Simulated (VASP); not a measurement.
A run of VASP 6.6.1 is set up as follows.

The input INCAR:

```
SYSTEM = Nb
  ALGO = Normal
  EDIFF = 1E-6
  ENCUT = 500
  GGA = PS
  GGA_COMPAT = .False.
  ISIF = 2
  ISMEAR = 0
  LASPH = .True.
  LCHARG = .False.
  LREAL = .False.
  LWAVE = .False.
  NBANDS = 12
  NELM = 120
  PREC = Accurate
  SIGMA = 0.15
```

File KPOINTS:

```
k-points
0
Gamma
  20 20 20
  0 0 0
```

POSCAR

```
Nb
1.0
   -1.6639500000      1.6639500000      1.7055487500
    1.6639500000     -1.6639500000      1.7055487500
    1.6639500000      1.6639500000     -1.7055487500
Nb
1
Direct
    0.0000000000      0.0000000000      0.0000000000
```

Potentials or basis: VASP PAW PBE potentials, release 64 (Nb_sv).

The run is started by

```bash
$ cat potpaw_PBE.64/Nb_sv/POTCAR > POTCAR
$ mpirun -np 1 vasp_std > vasp.out
```

(1) Predict the pressure.

(2) What does it give for the band gap on the k mesh?

## Answers

(1) -12.2 GPa.

(2) zero (an odd number of electrons rules out a gap without spin polarisation).

Caveat: the cell differs from its parent crystal (strain +0.000 along x and y, +0.025 along z); the cell stands under tension; the PAW data sets were made with another functional, which shifts forces and pressure a little.

The PBEsol single point behind this took 91 s (wall time) on one MPI rank of Intel Xeon 8481C. The host was shared with other jobs.
